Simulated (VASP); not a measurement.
# NbC7 (P-6m2) in VASP: a series of runs

Runs on NbC7. Level: PBE. Tasks: single point.

All numbers are computed with VASP 6.6.1; they aren't measurements. Logs are shortened: lines on timing, memory, paths and dates and some standing lists are left out, and cuts for length are marked.

## (1) The cell of the first run

It takes space group P-6m2 (No. 187, hexagonal). The conventional cell has a = 4.456 Å, b = 4.456 Å, c = 4.506 Å, α = 90.00°, β = 90.00°, γ = 120.00°. Within 3.0 Å of Nb (site symmetry -6m2) lie 12 C at 2.27 to 2.42 Å. C (site symmetry mm2) has 2 C at 1.46 Å within 1.9 Å. Within 2.0 Å of C (site symmetry mm2) lie 2 C at 1.51 Å. Within 3.0 Å of C (site symmetry -6m2) lie 12 C at 2.27 to 2.41 Å.

The cell was generated, and may not be a known phase.

## (2) Single point, PBE

INCAR

```
SYSTEM = NbC7
PREC = Accurate
ENCUT = 600
EDIFF = 1E-6
ISMEAR = 0
SIGMA = 0.2
LREAL = .FALSE.
LASPH = .TRUE.
NELM = 120
ALGO = Normal
ISIF = 2
LWAVE = .FALSE.
LCHARG = .FALSE.
GGA = PE
NBANDS = 30
GGA_COMPAT = .FALSE.
```

KPOINTS

```
regular mesh
0
G
  3 3 4
  0 0 0
```

POSCAR

```
NbC7
1.0
    4.4556590201     -0.0000000023      0.0000000000
   -2.2278295081      3.8587139031      0.0000000000
    0.0000000000      0.0000000000      4.5062029284
Nb C
1 7
Direct
    0.0000000000      0.0000000000      0.0000000000
    0.4425960820      0.8851921640      0.0000000000
    0.4425960820      0.5574039180      0.0000000000
    0.1148078360      0.5574039180      0.0000000000
    0.2253386126      0.1126693063      0.5000000000
    0.8873306937      0.1126693063      0.5000000000
    0.8873306937      0.7746613874      0.5000000000
    0.3333333333      0.6666666667      0.5000000000
```

Potentials or basis: VASP PAW PBE potentials, release 64 (Nb_sv, C).

The run is started by

```bash
$ cat potpaw_PBE.64/Nb_sv/POTCAR potpaw_PBE.64/C/POTCAR > POTCAR
$ mpirun -np 1 vasp_std > vasp.out
```

OUTCAR:

```text
SYSTEM = NbC7
   PREC = Accurate
   ENCUT = 600
   EDIFF = 1E-6
   ISMEAR = 0
   LREAL = .FALSE.
   LASPH = .TRUE.
   NELM = 120
   ISIF = 2
   GGA = PE

 ion  position               nearest neighbor table
   1  0.000  0.000  0.000-   3 2.27   3 2.27   4 2.27   4 2.27   2 2.27   2 2.27   7 2.42   7 2.42
                             5 2.42   5 2.42   6 2.42   6 2.42
   2  0.443  0.885  0.000-   4 1.46   3 1.46   1 2.27   1 2.27
   3  0.443  0.557  0.000-   2 1.46   4 1.46   1 2.27   1 2.27
   4  0.115  0.557  0.000-   2 1.46   3 1.46   1 2.27   1 2.27
   5  0.225  0.113  0.500-   7 1.51   6 1.51   1 2.42   1 2.42
   6  0.887  0.113  0.500-   7 1.51   5 1.51   1 2.42   1 2.42
   7  0.887  0.775  0.500-   5 1.51   6 1.51   1 2.42   1 2.42
   8  0.333  0.667  0.500-

  LATTYP: Found a hexagonal cell.
 ALAT       =     4.4556590201
 C/A-ratio  =     1.0113437559

  Lattice vectors:

 A1 = (   4.4556590201,  -0.0000000023,   0.0000000000)
 A2 = (  -2.2278295081,   3.8587139031,   0.0000000000)
 A3 = (   0.0000000000,   0.0000000000,   4.5062029284)

Analysis of symmetry for initial positions (statically):
=====================================================================
 Subroutine PRICEL returns:
 Original cell was already a primitive cell.

 Routine SETGRP: Setting up the symmetry group for a
 hexagonal supercell.

 Subroutine GETGRP returns: Found 12 space group operations
 (whereof 12 operations were pure point group operations)
 out of a pool of 24 trial point group operations.

The static configuration has the point symmetry D_3h.

Analysis of symmetry for dynamics (positions and initial velocities):
=====================================================================
 Subroutine PRICEL returns:
 Original cell was already a primitive cell.

 Routine SETGRP: Setting up the symmetry group for a
 hexagonal supercell.

 Subroutine GETGRP returns: Found 12 space group operations
 (whereof 12 operations were pure point group operations)
 out of a pool of 24 trial point group operations.

The dynamic configuration has the point symmetry D_3h.

 Subroutine INISYM returns: Found 12 space group operations
 (whereof 12 operations are pure point group operations),
 and found     1 'primitive' translations

----------------------------------------------------------------------------------------

                                     Primitive cell

  volume of cell :      77.4757

  direct lattice vectors                    reciprocal lattice vectors
     4.455659020 -0.000000002  0.000000000     0.224433691  0.129576852  0.000000000
    -2.227829508  3.858713903  0.000000000     0.000000000  0.259153704  0.000000000
     0.000000000  0.000000000  4.506202928     0.000000000  0.000000000  0.221916326

  length of vectors
     4.455659020  4.455659020  4.506202928     0.259153704  0.259153704  0.221916326

  position of ions in fractional coordinates (direct lattice)
     0.000000000  0.000000000  0.000000000
     0.442596082  0.885192164  0.000000000
     0.442596082  0.557403918  0.000000000
     0.114807836  0.557403918  0.000000000
     0.225338613  0.112669306  0.500000000
     0.887330694  0.112669306  0.500000000
     0.887330694  0.774661387  0.500000000
     0.333333333  0.666666667  0.500000000

  ion indices of the primitive-cell ions
   primitive index   ion index
                 1           1
                 2           2
                 3           3
                 4           4
                 5           5
                 6           6
                 7           7
                 8           8

----------------------------------------------------------------------------------------

 KPOINTS: regular mesh

Automatic generation of k-mesh.
 Grid dimensions read from file:
 generate k-points for:    3    3    4

 Generating k-lattice:

  Cartesian coordinates                     Fractional coordinates (reciprocal lattice)
     0.074811230  0.043192284  0.000000000     0.333333333 -0.000000000  0.000000000
     0.000000000  0.086384568  0.000000000     0.000000000  0.333333333  0.000000000
     0.000000000  0.000000000  0.055479082     0.000000000  0.000000000  0.250000000

  Length of vectors
     0.086384568  0.086384568  0.055479082

  Shift w.r.t. Gamma in fractional coordinates (k-lattice)
     0.000000000  0.000000000  0.000000000

 Subroutine IBZKPT returns following result:
 ===========================================

 Found      9 irreducible k-points:

 Following reciprocal coordinates:
            Coordinates               Weight
  0.000000  0.000000  0.000000      1.000000
  0.333333  0.000000  0.000000      6.000000
  0.333333  0.333333  0.000000      2.000000
  0.000000  0.000000  0.250000      2.000000
  0.333333  0.000000  0.250000     12.000000
  0.333333  0.333333  0.250000      4.000000
  0.000000  0.000000  0.500000      1.000000
  0.333333  0.000000  0.500000      6.000000
  0.333333  0.333333  0.500000      2.000000
   k-points           NKPTS =      9   k-points in BZ     NKDIM =      9   number of bands    NBANDS=     30
   number of dos      NEDOS =    301   number of ions     NIONS =      8
   total plane-waves  NPLWV =  46656
   dimension x,y,z NGX =    36 NGY =   36 NGZ =   36
   dimension x,y,z NGXF=    72 NGYF=   72 NGZF=   72
   ions per type =               1   7
   NGX,Y,Z   is equivalent  to a cutoff of  13.43, 13.43, 13.28 a.u.
   NGXF,Y,Z  is equivalent  to a cutoff of  26.86, 26.86, 26.56 a.u.
 SYSTEM =  NbC7
   PREC   = accura    normal or accurate (medium, high low for compatibility)
   ISTART =      0    job   : 0-new  1-cont  2-samecut
   ICHARG =      2    charge: 1-file 2-atom 10-const
   ISPIN  =      1    spin polarized calculation?
   LNONCOLLINEAR =      F non collinear calculations
   LSORBIT =      F    spin-orbit coupling
   LASPH  =      T    aspherical Exc in radial PAW
   ENCUT  =  600.0 eV  44.10 Ry    6.64 a.u.   8.90  8.90  9.00*2*pi/ulx,y,z
   NELM   =    120;   NELMIN=  2; NELMDL= -5     # of ELM steps
   EDIFF  = 0.1E-05   stopping-criterion for ELM
   LREAL  =      F    real-space projection
   EDIFFG = 0.1E-04   stopping-criterion for IOM
   NSW    =      0    number of steps for IOM
   IBRION =     -1    ionic relax: 0-MD 1-quasi-New 2-CG
   NFREE  =      0    steps in history (QN), initial steepest desc. (CG)
   ISIF   =      2    stress and relaxation
   ISYM   =      2    0-nonsym 1-usesym 2-fastsym
   POTIM  = 0.5000    time-step for ionic-motion
   TEBEG  =    0.0;   TEEND  =   0.0 temperature during run
   PSTRESS=    0.0 pullay stress
   NELECT =      41.0000    total number of electrons
   NUPDOWN=      -1.0000    fix difference up-down
   EMIN   =  10.00;   EMAX   =-10.00  energy-range for DOS
   EFERMI =   0.00;   METHOD = LEGACY
   ISMEAR =     0;   SIGMA  =   0.20  broadening in eV -4-tet -1-fermi 0-gaus
   EFERMI_NEDOS =   21; number of points for ismear=-14 and -15
   IALGO  =     38    algorithm
   IMIX   =      4    mixing-type and parameters
     AMIX     =   0.40;   BMIX     =  1.00
     AMIX_MAG =   1.60;   BMIX_MAG =  1.00
  volume/ion in A,a.u.               =       9.68        65.35
  Fermi-wavevector in a.u.,A,eV,Ry     =   1.324182  2.502341 23.857245  1.753458
  Thomas-Fermi vector in A             =   2.453735
   LORBIT       =      0    0 simple, 1 ext, 2 COOP (PROOUT), +10 PAW based schemes
   GGA     = PE    functional components
   LHFCALC =     F    Hartree Fock is set to
   AEXX    =    0.0000 exact exchange contribution
   IVDW    =     0    specifies the selected vdW correction
   LEPSILON=     F    determine dielectric tensor
   LRPA    =     F    only Hartree local field effects (RPA)
 non-spin polarized calculation
 Gauss-broadening in eV      SIGMA  =   0.20
  energy-cutoff  :      600.00
  volume of cell :       77.48
 maximum number of plane-waves:      2634
 NGX is ok and might be reduce to    36

 number of electron      41.0000001 magnetization

 Free energy of the ion-electron system (eV)
  ---------------------------------------------------
  ext. energy  EPLUGINS =         0.00000000
  ---------------------------------------------------
  free energy    TOTEN  =       -56.06818518 eV

  energy without entropy =      -56.03232737  energy(sigma->0) =      -56.05025628

 E-fermi :   6.0775     XC(G=0): -11.5310

 val. band max:        5.9498325122   @ k =   0.3333   0.0000   0.2500
 cond. band min:       6.1194511491   @ k =   0.0000   0.0000   0.5000
 fundamental gap:      0.1696186369
 Fermi energy:         6.0774831919

 k-point     1 :       0.0000    0.0000    0.0000
  band No.  band energies     occupation
      1     -49.1315      2.00000
      2     -25.3109      2.00000
      3     -25.2271      2.00000
      4     -25.2271      2.00000
      5     -13.0955      2.00000
      6     -11.8141      2.00000
[... 22 lines left out ...]
     29      10.6025      0.00000
     30      12.6629      0.00000

 k-point     2 :       0.3333    0.0000    0.0000
  band No.  band energies     occupation
      1     -49.1312      2.00000
      2     -25.3089      2.00000
      3     -25.2498      2.00000
      4     -25.2310      2.00000
      5     -12.8358      2.00000
      6     -11.8427      2.00000
[... 22 lines left out ...]
     29      10.6829      0.00000
     30      12.3771      0.00000

 k-point     3 :       0.3333    0.3333    0.0000
  band No.  band energies     occupation
      1     -49.1310      2.00000
      2     -25.3079      2.00000
      3     -25.2533      2.00000
      4     -25.2408      2.00000
      5     -12.6807      2.00000
      6     -11.8806      2.00000
[... 22 lines left out ...]
     29      11.5845      0.00000
     30      11.8346      0.00000

 k-point     4 :       0.0000    0.0000    0.2500
  band No.  band energies     occupation
      1     -49.1312      2.00000
      2     -25.3341      2.00000
      3     -25.2266      2.00000
      4     -25.2266      2.00000
      5     -12.9606      2.00000
      6     -11.7256      2.00000
[... 22 lines left out ...]
     29      10.5318      0.00000
     30      11.4279      0.00000

 k-point     5 :       0.3333    0.0000    0.2500
  band No.  band energies     occupation
      1     -49.1309      2.00000
      2     -25.3319      2.00000
      3     -25.2490      2.00000
      4     -25.2304      2.00000
      5     -12.7495      2.00000
      6     -11.6694      2.00000
[... 22 lines left out ...]
     29      10.6563      0.00000
     30      11.2946      0.00000

 k-point     6 :       0.3333    0.3333    0.2500
  band No.  band energies     occupation
      1     -49.1308      2.00000
      2     -25.3307      2.00000
      3     -25.2525      2.00000
      4     -25.2401      2.00000
      5     -12.6352      2.00000
      6     -11.6461      2.00000
[... 22 lines left out ...]
     29      10.9223      0.00000
     30      11.4618      0.00000

 k-point     7 :       0.0000    0.0000    0.5000
  band No.  band energies     occupation
      1     -49.1310      2.00000
      2     -25.3572      2.00000
      3     -25.2260      2.00000
      4     -25.2260      2.00000
      5     -12.8243      2.00000
      6     -11.6313      2.00000
[... 22 lines left out ...]
     29      10.4276      0.00000
     30      10.4276      0.00000

 k-point     8 :       0.3333    0.0000    0.5000
  band No.  band energies     occupation
      1     -49.1307      2.00000
      2     -25.3546      2.00000
      3     -25.2482      2.00000
      4     -25.2298      2.00000
      5     -12.6674      2.00000
      6     -11.4770      2.00000
[... 22 lines left out ...]
     29      10.6556      0.00000
     30      10.9895      0.00000

 k-point     9 :       0.3333    0.3333    0.5000
  band No.  band energies     occupation
      1     -49.1305      2.00000
      2     -25.3534      2.00000
      3     -25.2517      2.00000
      4     -25.2394      2.00000
      5     -12.5881      2.00000
      6     -11.3934      2.00000
[... 22 lines left out ...]
     29      10.7927      0.00000
     30      11.3531      0.00000

------------------------ aborting loop because EDIFF is reached ----------------------------------------

  FORCE on cell =-STRESS in cart. coord.  units (eV):
  Direction    XX          YY          ZZ          XY          YZ          ZX
  --------------------------------------------------------------------------------------
  -------------------------------------------------------------------------------------
  Total       -0.0310556     -0.0310556     -0.3858546      0.0000000      0.0000000      0.0000000
  in kB       -0.6422229     -0.6422229     -7.9793772      0.0000000      0.0000000      0.0000000
  external PRESSURE =      -3.0879410 kB  Pullay stress =       0.0000000 kB

 VOLUME and BASIS-vectors are now :
 -----------------------------------------------------------------------------
  energy-cutoff  :      600.00
  volume of cell :       77.48
      direct lattice vectors                 reciprocal lattice vectors
     4.455659020 -0.000000002  0.000000000     0.224433691  0.129576852  0.000000000
    -2.227829508  3.858713903  0.000000000     0.000000000  0.259153704  0.000000000
     0.000000000  0.000000000  4.506202928     0.000000000  0.000000000  0.221916326

 POSITION                                       TOTAL-FORCE (eV/Angst)
 -----------------------------------------------------------------------------------
      0.00000      0.00000      0.00000        -0.000000     -0.000000     -0.000000
      0.00000      3.41570      0.00000         0.000000      0.135427     -0.000000
      0.73026      2.15086      0.00000         0.117283     -0.067713     -0.000000
     -0.73026      2.15086      0.00000        -0.117283     -0.067713     -0.000000
      0.75302      0.43476      2.25310         0.127159      0.073416      0.000000
      3.70264      0.43476      2.25310        -0.127159      0.073416      0.000000
      2.22783      2.98920      2.25310        -0.000000     -0.146831     -0.000000
      0.00000      2.57248      2.25310        -0.000000     -0.000000     -0.000000
 -----------------------------------------------------------------------------------
    total drift:                                0.000000     -0.000000     -0.000000

  FREE ENERGIE OF THE ION-ELECTRON SYSTEM (eV)
  ---------------------------------------------------
  free  energy   TOTEN  =       -56.0681851820 eV

  energy  without entropy=      -56.0323273711  energy(sigma->0) =      -56.05025628
```

Wall time 48 s (1 thread of Intel Xeon (Emerald Rapids), shared host); peak memory 0.2 GiB.

What came out:

| Item | Value |
| --- | --- |
| Free energy | -56.0682 eV |
| Pressure | -0.3 GPa |
| Largest force | 0.147 eV/Å |
| Band gap on the k mesh | zero (an odd number of electrons rules out a gap without spin polarisation) |

Forces on the atoms (eV/Å):
```
Nb   0.000  0.000  0.000
C    0.000  0.135  0.000
C    0.117 -0.068  0.000
C   -0.117 -0.068  0.000
C    0.127  0.073  0.000
C   -0.127  0.073  0.000
C    0.000 -0.147  0.000
C    0.000  0.000  0.000
```

Caveat: the k points lie up to 0.54 Å⁻¹ apart, too coarse for converged energies and pressures of a metal; an odd number of electrons without spin polarisation forces a metal; a magnetic or distorted state may lie lower.

(Part 1 of 2 ends here.)

The gap in the log of VASP goes by the Fermi energy; the results here count the filled bands.